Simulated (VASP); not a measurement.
# Cu6H in VASP: a series of runs, part 2 of 2

VASP 6.6.1. Earlier steps stand in the parts before.

## Step 4: Single point, PBE

Input file INCAR:

```
SYSTEM = Cu6H
PREC = Accurate
ENCUT = 520
EDIFF = 1E-6
ISMEAR = 0
SIGMA = 0.1
LREAL = .False.
LASPH = .True.
NELM = 60
ALGO = Normal
ISIF = 2
LWAVE = .False.
LCHARG = .False.
LDIPOL = .True.
IDIPOL = 3
DIPOL = 0.5 0.5 0.285
GGA = PE
NBANDS = 80
```

Input file KPOINTS:

```
regular mesh
0
Gamma
  5 5 1
  0 0 0
```

Input file POSCAR:

```
Cu6H
1.0
    5.1332392722      0.0000000000      0.0000000000
    0.0000000000      5.1332392722      0.0000000000
    0.0000000000      0.0000000000     21.5289058579
Cu H
12 2
Direct
    0.2500000000      0.2500000000      0.1857967157
    0.2500000000      0.7500000000      0.1857967157
    0.7500000000      0.2500000000      0.1857967157
    0.7500000000      0.7500000000      0.1857967157
    0.0000000000      0.0000000000      0.2677566944
    0.0000000000      0.5000000000      0.2677566944
    0.5000000000      0.0000000000      0.2677566944
    0.5000000000      0.5000000000      0.2677566944
    0.2500000000      0.2500000000      0.3497114952
    0.2500000000      0.7500000000      0.3497114952
    0.7500000000      0.2500000000      0.3497114952
    0.7500000000      0.7500000000      0.3497114952
    0.1866871516      1.0000000000      0.3854773630
    0.3133128484      1.0000000000      0.3854773630
```

Potentials or basis: VASP PAW PBE potentials, release 64 (Cu, H).

Launch:

```
cat potpaw_PBE.64/Cu/POTCAR potpaw_PBE.64/H/POTCAR > POTCAR
mpirun -np 1 vasp_std > vasp.out
```

OUTCAR:

```text
SYSTEM = Cu6H
   PREC = Accurate
   ENCUT = 520
   EDIFF = 1E-6
   ISMEAR = 0
   LREAL = .False.
   LASPH = .True.
   NELM = 60
   ISIF = 2
   GGA = PE

 ion  position               nearest neighbor table
   1  0.250  0.250  0.186-   5 2.53   6 2.53   7 2.53   8 2.53   2 2.57   3 2.57   2 2.57   3 2.57

   2  0.250  0.750  0.186-   5 2.53   6 2.53   7 2.53   8 2.53   1 2.57   4 2.57   1 2.57   4 2.57

   3  0.750  0.250  0.186-   5 2.53   6 2.53   7 2.53   8 2.53   1 2.57   4 2.57   4 2.57   1 2.57
[... 4 lines left out ...]
                             6 2.57   7 2.57   6 2.57   7 2.57
   6  0.000  0.500  0.268-   9 2.53  10 2.53  11 2.53  12 2.53   1 2.53   2 2.53   3 2.53   4 2.53
                             5 2.57   8 2.57   5 2.57   8 2.57
   7  0.500  0.000  0.268-   9 2.53  10 2.53  11 2.53  12 2.53   1 2.53   2 2.53   3 2.53   4 2.53
                             5 2.57   8 2.57   8 2.57   5 2.57
   8  0.500  0.500  0.268-   9 2.53  10 2.53  11 2.53  12 2.53   1 2.53   2 2.53   3 2.53   4 2.53
                             6 2.57   7 2.57   7 2.57   6 2.57
   9  0.250  0.250  0.350-  13 1.53  14 1.53   7 2.53   8 2.53   5 2.53   6 2.53  10 2.57  11 2.57
                            10 2.57  11 2.57
  10  0.250  0.750  0.350-  13 1.53  14 1.53   7 2.53   8 2.53   5 2.53   6 2.53   9 2.57  12 2.57
                             9 2.57  12 2.57
  11  0.750  0.250  0.350-   5 2.53   6 2.53   7 2.53   8 2.53   9 2.57  12 2.57  12 2.57   9 2.57

  12  0.750  0.750  0.350-   5 2.53   6 2.53   7 2.53   8 2.53  10 2.57  11 2.57  11 2.57  10 2.57

  13  0.187  0.000  0.385-  14 0.65  10 1.53   9 1.53
  14  0.313  0.000  0.385-  13 0.65  10 1.53   9 1.53

  LATTYP: Found a simple tetragonal cell.
 ALAT       =     5.1332392722
 C/A-ratio  =     4.1940195491

  Lattice vectors:

 A1 = (   5.1332392722,   0.0000000000,   0.0000000000)
 A2 = (   0.0000000000,   5.1332392722,   0.0000000000)
 A3 = (   0.0000000000,   0.0000000000,  21.5289058579)

Analysis of symmetry for initial positions (statically):
=====================================================================
 Subroutine PRICEL returns:
 Original cell was already a primitive cell.

 Routine SETGRP: Setting up the symmetry group for a
 simple tetragonal supercell.

 Subroutine GETGRP returns: Found  4 space group operations
 (whereof  2 operations were pure point group operations)
 out of a pool of 16 trial point group operations.

The static configuration has the point symmetry C_1h.
 The point group associated with its full space group is C_2v.

Analysis of symmetry for dynamics (positions and initial velocities):
=====================================================================
 Subroutine PRICEL returns:
 Original cell was already a primitive cell.

 Routine SETGRP: Setting up the symmetry group for a
 simple tetragonal supercell.

 Subroutine GETGRP returns: Found  4 space group operations
 (whereof  2 operations were pure point group operations)
 out of a pool of 16 trial point group operations.

The dynamic configuration has the point symmetry C_1h.
 The point group associated with its full space group is C_2v.

 Subroutine INISYM returns: Found  4 space group operations
 (whereof  2 operations are pure point group operations),
 and found     1 'primitive' translations

[... 94 lines left out ...]
   ISTART =      0    job   : 0-new  1-cont  2-samecut
   ICHARG =      2    charge: 1-file 2-atom 10-const
   ISPIN  =      1    spin polarized calculation?
   LNONCOLLINEAR =      F non collinear calculations
   LSORBIT =      F    spin-orbit coupling
   LASPH  =      T    aspherical Exc in radial PAW
   ENCUT  =  520.0 eV  38.22 Ry    6.18 a.u.   9.54  9.54 40.03*2*pi/ulx,y,z
   NELM   =     60;   NELMIN=  2; NELMDL= -5     # of ELM steps
   EDIFF  = 0.1E-05   stopping-criterion for ELM
   LREAL  =      F    real-space projection
   EDIFFG = 0.1E-04   stopping-criterion for IOM
   NSW    =      0    number of steps for IOM
   IBRION =     -1    ionic relax: 0-MD 1-quasi-New 2-CG
   NFREE  =      0    steps in history (QN), initial steepest desc. (CG)
   ISIF   =      2    stress and relaxation
   ISYM   =      2    0-nonsym 1-usesym 2-fastsym
   POTIM  = 0.5000    time-step for ionic-motion
   TEBEG  =    0.0;   TEEND  =   0.0 temperature during run
   PSTRESS=    0.0 pullay stress
   NELECT =     134.0000    total number of electrons
   NUPDOWN=      -1.0000    fix difference up-down
   EMIN   =  10.00;   EMAX   =-10.00  energy-range for DOS
   EFERMI =   0.00;   METHOD = LEGACY
   ISMEAR =     0;   SIGMA  =   0.10  broadening in eV -4-tet -1-fermi 0-gaus
   EFERMI_NEDOS =   21; number of points for ismear=-14 and -15
   IALGO  =     38    algorithm
   IMIX   =      4    mixing-type and parameters
     AMIX     =   0.40;   BMIX     =  1.00
     AMIX_MAG =   1.60;   BMIX_MAG =  1.00
  volume/ion in A,a.u.               =      40.52       273.45
  Fermi-wavevector in a.u.,A,eV,Ry     =   1.011987  1.912377 13.933957  1.024117
  Thomas-Fermi vector in A             =   2.145069
   LORBIT       =      0    0 simple, 1 ext, 2 COOP (PROOUT), +10 PAW based schemes
   GGA     = PE    functional components
   LHFCALC =     F    Hartree Fock is set to
   AEXX    =    0.0000 exact exchange contribution
   IVDW    =     0    specifies the selected vdW correction
   LEPSILON=     F    determine dielectric tensor
   LRPA    =     F    only Hartree local field effects (RPA)
 non-spin polarized calculation
 Gauss-broadening in eV      SIGMA  =   0.10
  energy-cutoff  :      520.00
  volume of cell :      567.29
 maximum number of plane-waves:     15381
 NGX is ok and might be reduce to    40

 dipolmoment           0.000000      0.000000      0.008147 electrons x Angstroem

 number of electron     133.9999771 magnetization

 dipolmoment           0.000000      0.000000     -0.056622 electrons x Angstroem

 Free energy of the ion-electron system (eV)
  ---------------------------------------------------
  ext. energy  EPLUGINS =         0.00000000
  ---------------------------------------------------
  free energy    TOTEN  =       -44.64489118 eV

  energy without entropy =      -44.62870409  energy(sigma->0) =      -44.63679763

 E-fermi :  -1.0296     XC(G=0):  -4.1288

 val. band max:       -1.2337987940   @ k =   0.0000   0.0000   0.0000
 cond. band min:      -1.0226549438   @ k =   0.4000   0.0000   0.0000
 fundamental gap:      0.2111438502
 Fermi energy:        -1.0296041785

 k-point     1 :       0.0000    0.0000    0.0000
  band No.  band energies     occupation
      1     -14.2145      2.00000
      2      -9.4328      2.00000
      3      -6.8642      2.00000
      4      -6.1952      2.00000
      5      -6.1418      2.00000
      6      -6.0035      2.00000
[... 727 lines left out ...]
     78       4.4770      0.00000
     79       4.5530      0.00000
 [bands above 79 left out]

------------------------ aborting loop because EDIFF is reached ----------------------------------------

 vacuum level on the upper side and lower side of the slab       (xc-potential included)        -0.292         0.097

  FORCE on cell =-STRESS in cart. coord.  units (eV):
  Direction    XX          YY          ZZ          XY          YZ          ZX
  --------------------------------------------------------------------------------------
  -------------------------------------------------------------------------------------
  Total        4.1985206      3.2988655      4.3546917      0.0000000      0.0000000      0.0000000
  in kB       11.8577391      9.3168739     12.2988080      0.0000000      0.0000000      0.0000000
  external PRESSURE =      11.1578070 kB  Pullay stress =       0.0000000 kB

 VOLUME and BASIS-vectors are now :
 -----------------------------------------------------------------------------
  energy-cutoff  :      520.00
  volume of cell :      567.29
      direct lattice vectors                 reciprocal lattice vectors
     5.133239272  0.000000000  0.000000000     0.194808764  0.000000000  0.000000000
     0.000000000  5.133239272  0.000000000     0.000000000  0.194808764  0.000000000
     0.000000000  0.000000000 21.528905858     0.000000000  0.000000000  0.046449179

 POSITION                                       TOTAL-FORCE (eV/Angst)
 -----------------------------------------------------------------------------------
      1.28331      1.28331      4.00000         0.000000     -0.035345      0.022064
      1.28331      3.84993      4.00000         0.000000      0.035345      0.022064
      3.84993      1.28331      4.00000         0.000000      0.002169     -0.026405
      3.84993      3.84993      4.00000         0.000000     -0.002169     -0.026405
      0.00000      0.00000      5.76451        -0.217754     -0.000000     -0.417372
      0.00000      2.56662      5.76451         0.134323     -0.000000      0.000732
      2.56662      0.00000      5.76451         0.217754     -0.000000     -0.417372
      2.56662      2.56662      5.76451        -0.134323     -0.000000      0.000732
      1.28331      1.28331      7.52891         0.000000      2.940239     -1.445149
      1.28331      3.84993      7.52891         0.000000     -2.940239     -1.445149
      3.84993      1.28331      7.52891         0.000000      0.232884     -0.069459
      3.84993      3.84993      7.52891         0.000000     -0.232884     -0.069459
      0.95831      0.00000      8.29891        -8.835724     -0.000000      1.935589
      1.60831      0.00000      8.29891         8.835724     -0.000000      1.935589
 -----------------------------------------------------------------------------------
    total drift:                               -0.000000      0.000000     -0.002126

  FREE ENERGIE OF THE ION-ELECTRON SYSTEM (eV)
  ---------------------------------------------------
  free  energy   TOTEN  =       -44.6448911810 eV

  energy  without entropy=      -44.6287040850  energy(sigma->0) =      -44.63679763

 vacuum level on the upper side and lower side of the slab         2.843         3.242
```

Run time: 11 min. Hardware: 1 thread of Intel Xeon 6975P-C (Granite Rapids), shared host; peak memory 0.68 GiB.

Results:

```yaml
Free_energy: -44.6449 eV
Largest_force: 9.045 eV/Å
Band_gap_on_the_k_mesh: zero (bands 67 and 68 overlap by 0.56 eV)
```

Forces on the atoms (eV/Å):
```
Cu   0.000 -0.035  0.022
Cu   0.000  0.035  0.022
Cu   0.000  0.002 -0.026
Cu   0.000 -0.002 -0.026
Cu  -0.218  0.000 -0.417
Cu   0.134  0.000  0.001
Cu   0.218  0.000 -0.417
Cu  -0.134  0.000  0.001
Cu   0.000  2.940 -1.445
Cu   0.000 -2.940 -1.445
Cu   0.000  0.233 -0.069
Cu   0.000 -0.233 -0.069
H   -8.836  0.000  1.936
H    8.836  0.000  1.936
```

## Step 5: Overview

| cell | gap on the mesh (eV) | largest force (eV/Å) |
| --- | --- | --- |
| as given, atomic positions A | none | 4.39 |
| as given, atomic positions B | none | 4.65 |
| as given, atomic positions C | none | 9.05 |

Alike in all rows: task single point; level PBE; potentials or basis VASP PAW PBE potentials, release 64 (Cu, H); no spin polarisation; k mesh 5 × 5 × 1; cutoff (eV) 520; smearing gaussian 0.1 eV.

Absolute energies hang on the potentials; compare differences alone.

The gap in the log of VASP goes by the Fermi energy; the results here count the filled bands.